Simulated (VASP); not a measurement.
# BAs (r.b) in VASP: single point with r2SCAN+rVV10

Aim: the single point of BAs (r.b) with r2SCAN+rVV10.

Program: VASP 6.6.1. These are calculated values, not measurements. Logs are shortened: lines on timing, memory, paths and dates and some standing lists are left out, and cuts for length are marked.

## (1) The cell of the first run

The cell holds a slab with vacuum, 2 atoms: a = 3.451 Å, b = 3.451 Å, c = 21.820 Å, α = 90.00°, β = 90.00°, γ = 120.00°.

## (2) Single point, r2SCAN+rVV10

Contents of POSCAR:

```
BAs
1.0
    3.4506422843      0.0000000000      0.0000000000
   -1.7253211422      2.9883438775      0.0000000000
    0.0000000000      0.0000000000     21.8200000000
B As
1 1
Direct
    0.3333333333      0.6666666667      0.6701135228
    0.0000000000      0.0000000000      0.6691178304
```

Contents of INCAR.step1:

```
SYSTEM = BAs
PREC = Accurate ; ENCUT = 460
ISMEAR = 0 ; SIGMA = 0.04
LREAL = .FALSE. ; LASPH = .TRUE.
NELM = 120 ; LDIPOL = .TRUE.
IDIPOL = 3 ; DIPOL = 0.5 0.5 0.670
NBANDS = 11 ; GGA = PE
ALGO = Normal ; EDIFF = 1E-5
LWAVE = .TRUE. ; LCHARG = .FALSE.
GGA_COMPAT = .FALSE. ; NELMDL = -8
```

Contents of INCAR.step2:

```
SYSTEM = BAs
PREC = Accurate ; ENCUT = 460
EDIFF = 1E-6 ; ISMEAR = 0
SIGMA = 0.04 ; LREAL = .FALSE.
LASPH = .TRUE. ; NELM = 120
ALGO = Normal ; ISIF = 2
LWAVE = .FALSE. ; LCHARG = .FALSE.
LDIPOL = .TRUE. ; IDIPOL = 3
DIPOL = 0.5 0.5 0.670 ; METAGGA = R2SCAN
LMIXTAU = .TRUE. ; LUSE_VDW = .TRUE.
IVDW_NL = 2 ; BPARAM = 11.95
CPARAM = 0.0093 ; NBANDS = 11
ISTART = 1 ; GGA_COMPAT = .FALSE.
```

Contents of KPOINTS:

```
Automatic mesh
0
G
  12 12 1
  0 0 0
```

Potentials or basis: VASP PAW PBE potentials, release 64 (B, As).

Command:

```sh
> cat potpaw_PBE.64/B/POTCAR potpaw_PBE.64/As/POTCAR > POTCAR
> cp INCAR.step1 INCAR
> mpirun -np 1 vasp_std > vasp.out
> cp INCAR.step2 INCAR
> mpirun -np 1 vasp_std > vasp.out
```

OUTCAR:

```text
SYSTEM = BAs
   PREC = Accurate
   ENCUT = 460
   EDIFF = 1E-6
   ISMEAR = 0
   LREAL = .FALSE.
   LASPH = .TRUE.
   NELM = 120
   ISIF = 2
   METAGGA = R2SCAN
   IVDW_NL = 2
   BPARAM = 11.95
   ISTART = 1

 ion  position               nearest neighbor table
   1  0.333  0.667  0.670-   2 1.99   2 1.99   2 1.99
   2  0.000  0.000  0.669-   1 1.99   1 1.99   1 1.99

  LATTYP: Found a hexagonal cell.
 ALAT       =     3.4506422843
 C/A-ratio  =     6.3234604466

  Lattice vectors:

 A1 = (   3.4506422843,   0.0000000000,   0.0000000000)
 A2 = (  -1.7253211422,   2.9883438775,   0.0000000000)
 A3 = (   0.0000000000,   0.0000000000,  21.8200000000)

Analysis of symmetry for initial positions (statically):
=====================================================================
 Subroutine PRICEL returns:
 Original cell was already a primitive cell.

 Routine SETGRP: Setting up the symmetry group for a
 hexagonal supercell.

 Subroutine GETGRP returns: Found  6 space group operations
 (whereof  6 operations were pure point group operations)
 out of a pool of 24 trial point group operations.

The static configuration has the point symmetry C_3v.

Analysis of symmetry for dynamics (positions and initial velocities):
=====================================================================
 Subroutine PRICEL returns:
 Original cell was already a primitive cell.

 Routine SETGRP: Setting up the symmetry group for a
 hexagonal supercell.

 Subroutine GETGRP returns: Found  6 space group operations
 (whereof  6 operations were pure point group operations)
 out of a pool of 24 trial point group operations.

The dynamic configuration has the point symmetry C_3v.

 Subroutine INISYM returns: Found  6 space group operations
 (whereof  6 operations are pure point group operations),
 and found     1 'primitive' translations

----------------------------------------------------------------------------------------

                                     Primitive cell

  volume of cell :     225.0014

  direct lattice vectors                    reciprocal lattice vectors
     3.450642284  0.000000000  0.000000000     0.289801120  0.167316755  0.000000000
    -1.725321142  2.988343878  0.000000000     0.000000000  0.334633510  0.000000000
     0.000000000  0.000000000 21.820000000     0.000000000  0.000000000  0.045829514

  length of vectors
     3.450642284  3.450642284 21.820000000     0.334633510  0.334633510  0.045829514

  position of ions in fractional coordinates (direct lattice)
     0.333333333  0.666666667  0.670113523
     0.000000000  0.000000000  0.669117830

  ion indices of the primitive-cell ions
   primitive index   ion index
                 1           1
                 2           2

----------------------------------------------------------------------------------------

 KPOINTS: Automatic mesh

Automatic generation of k-mesh.
 Grid dimensions read from file:
 generate k-points for:   12   12    1

 Generating k-lattice:

  Cartesian coordinates                     Fractional coordinates (reciprocal lattice)
     0.024150093  0.013943063  0.000000000     0.083333333 -0.000000000  0.000000000
     0.000000000  0.027886126  0.000000000     0.000000000  0.083333333  0.000000000
     0.000000000  0.000000000  0.045829514     0.000000000  0.000000000  1.000000000

  Length of vectors
     0.027886126  0.027886126  0.045829514

  Shift w.r.t. Gamma in fractional coordinates (k-lattice)
     0.000000000  0.000000000  0.000000000

 Subroutine IBZKPT returns following result:
 ===========================================

 Found     19 irreducible k-points:

 Following reciprocal coordinates:
            Coordinates               Weight
  0.000000  0.000000  0.000000      1.000000
  0.083333  0.000000  0.000000      6.000000
  0.166667  0.000000  0.000000      6.000000
  0.250000  0.000000  0.000000      6.000000
  0.333333 -0.000000  0.000000      6.000000
  0.416667 -0.000000  0.000000      6.000000
[... 11 lines left out ...]
  0.333333  0.250000  0.000000     12.000000
  0.333333  0.333333  0.000000      2.000000
   k-points           NKPTS =     19   k-points in BZ     NKDIM =     19   number of bands    NBANDS=     11
   number of dos      NEDOS =    301   number of ions     NIONS =      2
   total plane-waves  NPLWV =  92160
   dimension x,y,z NGX =    24 NGY =   24 NGZ =  160
   dimension x,y,z NGXF=    48 NGYF=   48 NGZF=  320
   ions per type =               1   1
   NGX,Y,Z   is equivalent  to a cutoff of  11.56, 11.56, 12.19 a.u.
   NGXF,Y,Z  is equivalent  to a cutoff of  23.13, 23.13, 24.38 a.u.
 SYSTEM =  BAs
   PREC   = accura    normal or accurate (medium, high low for compatibility)
   ISTART =      1    job   : 0-new  1-cont  2-samecut
   ICHARG =      0    charge: 1-file 2-atom 10-const
   ISPIN  =      1    spin polarized calculation?
   LNONCOLLINEAR =      F non collinear calculations
   LSORBIT =      F    spin-orbit coupling
   LASPH  =      T    aspherical Exc in radial PAW
   ENCUT  =  460.0 eV  33.81 Ry    5.81 a.u.   6.03  6.03 38.16*2*pi/ulx,y,z
   NELM   =    120;   NELMIN=  2; NELMDL=  0     # of ELM steps
   EDIFF  = 0.1E-05   stopping-criterion for ELM
   LREAL  =      F    real-space projection
   EDIFFG = 0.1E-04   stopping-criterion for IOM
   NSW    =      0    number of steps for IOM
   IBRION =     -1    ionic relax: 0-MD 1-quasi-New 2-CG
   NFREE  =      0    steps in history (QN), initial steepest desc. (CG)
   ISIF   =      2    stress and relaxation
   ISYM   =      2    0-nonsym 1-usesym 2-fastsym
   POTIM  = 0.5000    time-step for ionic-motion
   TEBEG  =    0.0;   TEEND  =   0.0 temperature during run
   PSTRESS=    0.0 pullay stress
   NELECT =       8.0000    total number of electrons
   NUPDOWN=      -1.0000    fix difference up-down
   EMIN   =  10.00;   EMAX   =-10.00  energy-range for DOS
   EFERMI =   0.00;   METHOD = LEGACY
   ISMEAR =     0;   SIGMA  =   0.04  broadening in eV -4-tet -1-fermi 0-gaus
   EFERMI_NEDOS =   21; number of points for ismear=-14 and -15
   IALGO  =     38    algorithm
   IMIX   =      4    mixing-type and parameters
     AMIX     =   0.40;   BMIX     =  1.00
     AMIX_MAG =   1.60;   BMIX_MAG =  1.00
  volume/ion in A,a.u.               =     112.50       759.19
  Fermi-wavevector in a.u.,A,eV,Ry     =   0.538323  1.017283  3.942857  0.289792
  Thomas-Fermi vector in A             =   1.564500
   LORBIT       =      0    0 simple, 1 ext, 2 COOP (PROOUT), +10 PAW based schemes
   METAGGA = R2SCAN    functional components
   LHFCALC =     F    Hartree Fock is set to
   AEXX    =    0.0000 exact exchange contribution
   IVDW_NL    =     2    kernel type
   BPARAM     =11.9500
   IVDW    =     0    specifies the selected vdW correction
   LEPSILON=     F    determine dielectric tensor
   LRPA    =     F    only Hartree local field effects (RPA)
 non-spin polarized calculation
 Gauss-broadening in eV      SIGMA  =   0.04
  energy-cutoff  :      460.00
  volume of cell :      225.00
 maximum number of plane-waves:      5130
   NGX = 13   NGY = 13   NGZ = 77

 number of electron       7.9999999 magnetization

 dipolmoment           0.000000      0.000000      0.000412 electrons x Angstroem

 Free energy of the ion-electron system (eV)
  ---------------------------------------------------
  ext. energy  EPLUGINS =         0.00000000
  ---------------------------------------------------
  free energy    TOTEN  =       -21.05544223 eV

  energy without entropy =      -21.05544223  energy(sigma->0) =      -21.05544223

 E-fermi :  -3.7191     XC(G=0):  -1.9169

 val. band max:       -3.8878275937   @ k =   0.3333   0.3333   0.0000
 cond. band min:      -2.8563856609   @ k =   0.3333   0.3333   0.0000
 fundamental gap:      1.0314419328
 Fermi energy:        -3.7190778476

 k-point     1 :       0.0000    0.0000    0.0000
  band No.  band energies     occupation
      1     -18.0312      2.00000
      2      -7.7328      2.00000
      3      -5.4969      2.00000
      4      -5.4969      2.00000
      5      -0.4151      0.00000
      6       0.3730      0.00000
      7       1.0461      0.00000
      8       1.0461      0.00000
      9       1.3509      0.00000
     10       1.5083      0.00000
     11       2.3957      0.00000

 k-point     2 :       0.0833    0.0000    0.0000
  band No.  band energies     occupation
      1     -17.9340      2.00000
      2      -7.6231      2.00000
      3      -6.1649      2.00000
      4      -5.7035      2.00000
      5      -0.1251      0.00000
      6       0.4847      0.00000
      7       1.2473      0.00000
      8       1.4654      0.00000
      9       1.4659      0.00000
     10       1.6268      0.00000
     11       2.5056      0.00000

 k-point     3 :       0.1667    0.0000    0.0000
  band No.  band energies     occupation
      1     -17.6459      2.00000
      2      -7.5879      2.00000
      3      -7.2973      2.00000
      4      -6.1846      2.00000
      5      -0.2125      0.00000
      6       0.8064      0.00000
      7       1.7981      0.00000
      8       1.9687      0.00000
      9       2.3735      0.00000
     10       2.4771      0.00000
     11       2.5810      0.00000

 k-point     4 :       0.2500    0.0000    0.0000
  band No.  band energies     occupation
      1     -17.1805      2.00000
      2      -9.1626      2.00000
      3      -6.7680      2.00000
      4      -6.7163      2.00000
      5      -0.6164      0.00000
      6       1.0691      0.00000
      7       1.3956      0.00000
      8       2.4062      0.00000
      9       2.5564      0.00000
     10       3.4471      0.00000
     11       3.6101      0.00000

 k-point     5 :       0.3333   -0.0000    0.0000
  band No.  band energies     occupation
      1     -16.5751      2.00000
      2     -10.6351      2.00000
      3      -7.1585      2.00000
      4      -6.0667      2.00000
      5      -0.9889      0.00000
      6      -0.3473      0.00000
      7       2.1850      0.00000
      8       3.1981      0.00000
      9       3.3733      0.00000
     10       4.2329      0.00000
     11       4.4508      0.00000
[... 141 lines left out ...]
 k-point    16 :       0.4167    0.1667    0.0000
  band No.  band energies     occupation
      1     -15.4138      2.00000
      2     -12.1842      2.00000
      3      -8.7965      2.00000
      4      -4.5374      2.00000
      5      -2.3429      0.00000
      6       0.6478      0.00000
      7       3.9147      0.00000
      8       4.3142      0.00000
      9       5.0259      0.00000
     10       5.9097      0.00000
     11       6.0067      0.00000

 k-point    17 :       0.2500    0.2500    0.0000
  band No.  band energies     occupation
      1     -15.7486      2.00000
      2     -11.4735      2.00000
      3      -9.0689      2.00000
      4      -5.0297      2.00000
      5      -1.6122      0.00000
      6       1.9478      0.00000
      7       3.3193      0.00000
      8       3.5978      0.00000
      9       3.7571      0.00000
     10       4.6632      0.00000
     11       4.7655      0.00000

 k-point    18 :       0.3333    0.2500    0.0000
  band No.  band energies     occupation
      1     -15.2916      2.00000
      2     -12.0214      2.00000
      3      -9.5002      2.00000
      4      -4.3171      2.00000
      5      -2.4413      0.00000
      6       2.1998      0.00000
      7       3.2649      0.00000
      8       4.2924      0.00000
      9       4.9881      0.00000
     10       5.8013      0.00000
     11       5.8264      0.00000

 k-point    19 :       0.3333    0.3333    0.0000
  band No.  band energies     occupation
      1     -15.1077      2.00000
      2     -12.1122      2.00000
      3      -9.8401      2.00000
      4      -3.8878      2.00000
      5      -2.8564      0.00000
      6       2.9241      0.00000
      7       2.9733      0.00000
      8       4.9673      0.00000
      9       5.4692      0.00000
     10       6.1418      0.00000
     11       6.2902      0.00000

------------------------ aborting loop because EDIFF is reached ----------------------------------------

 vacuum level on the upper side and lower side of the slab       (xc-potential included)        -0.011        -0.020

  FORCE on cell =-STRESS in cart. coord.  units (eV):
  Direction    XX          YY          ZZ          XY          YZ          ZX
  --------------------------------------------------------------------------------------
  -------------------------------------------------------------------------------------
  Total       -2.4103967     -2.4103967     -0.0097801      0.0000000      0.0000000      0.0000000
  in kB      -17.1638158    -17.1638158     -0.0696413      0.0000000      0.0000000      0.0000000
  external PRESSURE =     -11.4657576 kB  Pullay stress =       0.0000000 kB

 VOLUME and BASIS-vectors are now :
 -----------------------------------------------------------------------------
  energy-cutoff  :      460.00
  volume of cell :      225.00
      direct lattice vectors                 reciprocal lattice vectors
     3.450642284  0.000000000  0.000000000     0.289801120  0.167316755  0.000000000
    -1.725321142  2.988343878  0.000000000     0.000000000  0.334633510  0.000000000
     0.000000000  0.000000000 21.820000000     0.000000000  0.000000000  0.045829514

 POSITION                                       TOTAL-FORCE (eV/Angst)
 -----------------------------------------------------------------------------------
     -0.00000      1.99223     14.62188         0.000000     -0.000000     -0.032047
      0.00000      0.00000     14.60015        -0.000000      0.000000      0.032047
 -----------------------------------------------------------------------------------
    total drift:                               -0.000002      0.000001      0.000051

  FREE ENERGIE OF THE ION-ELECTRON SYSTEM (eV)
  ---------------------------------------------------
  free  energy   TOTEN  =       -21.0554422338 eV

  energy  without entropy=      -21.0554422338  energy(sigma->0) =      -21.05544223

 vacuum level on the upper side and lower side of the slab         1.341         1.358
```

Wall time 3.9 min (1 thread of Intel Xeon Platinum 8488C (Sapphire Rapids), shared host); peak memory 0.65 GiB.

Results:

```yaml
Free_energy: -21.0554 eV
Largest_force: 0.032 eV/Å
Band_gap_on_the_k_mesh: 1.03 eV, direct
```

Forces on the atoms (eV/Å):
```
B    0.000  0.000 -0.032
As   0.000  0.000  0.032
```

Levels at points of the mesh, in eV from the valence-band top:
| k point | band 1 | band 2 | band 3 | band 4 | band 5 | band 6 | band 7 | band 8 | band 9 |
| --- | --- | --- | --- | --- | --- | --- | --- | --- | --- |
| (0.00, 0.00, 0.00) | -14.14 | -3.85 | -1.61 | -1.61 | 3.47 | 4.26 | 4.93 | 4.93 | 5.24 |
| (0.50, 0.00, 0.00) | -11.73 | -8.43 | -3.65 | -0.97 | 1.69 | 2.57 | 8.00 | 8.61 | 9.01 |

Caveat: the PAW data sets were made with another functional, which shifts forces and pressure a little.
